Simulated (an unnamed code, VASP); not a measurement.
One calculation of Ge2Se, two programs

File INCAR:

```
PREC = Accurate
ENCUT = 520
EDIFF = 1E-6
ISMEAR = 0
SIGMA = 0.1
LREAL = False
LASPH = True
NELM = 60
ALGO = Normal
ISIF = 2
LWAVE = False
LCHARG = False
GGA = PE
NBANDS = 24
```

File KPOINTS:

```
regular mesh
0
Gamma
  6 6 6
```

File POSCAR:

```
Ge2Se
1.0
    1.6247776217      0.9380657972      6.2908930191
   -1.6247776217      0.9380657972      6.2908930191
    0.0000000000     -1.8761315945      6.2908930191
Ge Se
2 1
Direct
    0.7484000000      0.7484000000      0.7484000000
    0.5849000000      0.5849000000      0.5849000000
    0.0000000000      0.0000000000      0.0000000000
```

Input for the unnamed code:

```yaml
crystal:
  lattice:
    - [1.6247776217, 0.9380657972, 6.2908930191]
    - [-1.6247776217, 0.9380657972, 6.2908930191]
    - [0.0, -1.8761315945, 6.2908930191]
  atoms:
    - { symbol: Ge, position: [0.7484, 0.7484, 0.7484] }
    - { symbol: Ge, position: [0.5849, 0.5849, 0.5849] }
    - { symbol: Se, position: [0.0, 0.0, 0.0] }
basis:
  ecutwfc: 420
kpoints:
  mp_grid: { grid: [6, 6, 6] }
hamiltonian:
  xc: pbe
scf:
  occupations: { method: gaussian, width: 0.1 }
  lower_state_search: "off"
output:
  forces: true
  stress: true
  eigenvalues: true
```

Alike in both runs: task single point; functional PBE; k mesh 6 × 6 × 6; occupations gaussian, width 0.1 eV; no spin polarisation.

```csv
,VASP,unnamed code
version,VASP 6.6.1,unnamed code
potentials or method,"VASP PAW PBE potentials, release 64 (Ge_d, Se)","scalar-relativistic, plane waves, PAW"
plane-wave cutoff (eV),520,420
valence electrons in the cell,34,44
```

The unnamed code gave:

```
gap on the k mesh at the Fermi level (eV) : none
rms of the force components (eV/Å)        : 2.171
```

Task: What did VASP give for the same quantities?

Result: gap on the k mesh at the Fermi level (eV): none; rms of the force components (eV/Å): 2.186.

Atom by atom the forces differ by 0.016 eV/Å (rms over components). A gap of «none» marks a metal or a gap that the smearing closes. VASP's potentials hold 34 valence electrons a cell and the unnamed code's 44, so a difference there can come from the potentials and not from the codes.

The k mesh is coarse, so the values compare programs but aren't converged.

Run times:

- unnamed code: 2.1 s of wall time on 1 thread of an Intel Xeon 6975P-C (Granite Rapids), started by `dft run input.yaml --threads 1 --pin off --max-ram 2560MiB --backend cpu --events-out ev --progress --plain --runs-dir out`.

Each time is that of a single run on a host shared with other jobs, which can slow it. A time includes anything else that the run computed. The unnamed code was a development build.
